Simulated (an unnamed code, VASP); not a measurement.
RuIBr: VASP beside the unnamed code

```xyz
3
Lattice="3.7390 0.0000 0.0000 -1.8695 3.2381 0.0000 0.0000 0.0000 30.9650" Properties=species:S:1:pos:R:3 pbc="T T T"
Ru    0.0000    2.1587    8.8155
Br    1.8695    1.0794   10.7099
I     1.8695    1.0794    7.4746
```

Alike in both runs: task single point; functional r2SCAN; k mesh 12 × 12 × 1; no spin polarisation.

```csv
,VASP,unnamed code
version,VASP 6.6.1,unnamed code
potentials or method,"VASP PAW PBE potentials, release 64 (Ru_pv, Br, I)","plane waves, PAW"
plane-wave cutoff (eV),520,500
occupations,"gaussian, width 0.01 eV",fixed
valence electrons in the cell,28,40
```

VASP gave:

```
gap on the k mesh at the Fermi level (eV) : 0.81
rms of the force components (eV/Å)        : 0.012
```

What did the unnamed code give for the same quantities?

gap on the k mesh at the Fermi level (eV): 0.81; rms of the force components (eV/Å): 0.002.

VASP's potentials were made for PBE, not for r2SCAN. Atom by atom the forces differ by 0.014 eV/Å (rms over components). VASP's potentials hold 28 valence electrons a cell and the unnamed code's 40, so a difference there can come from the potentials and not from the codes. The unnamed code's warnings: xc potential rough in thin density.

Spin-orbit coupling is off throughout.

How long it took:

- unnamed code: 15 s of wall time on 4 threads of an Arm Neoverse V2, started by `dft run input.yaml --threads 4 --pin off --max-ram 5529MiB --backend cpu --events-out ev --progress --plain --runs-dir out`.

Each run was timed once on a host shared with other jobs, which can slow it. A run may also have computed things that aren't shown. The unnamed code was a development build. These times show the scale of the cost.
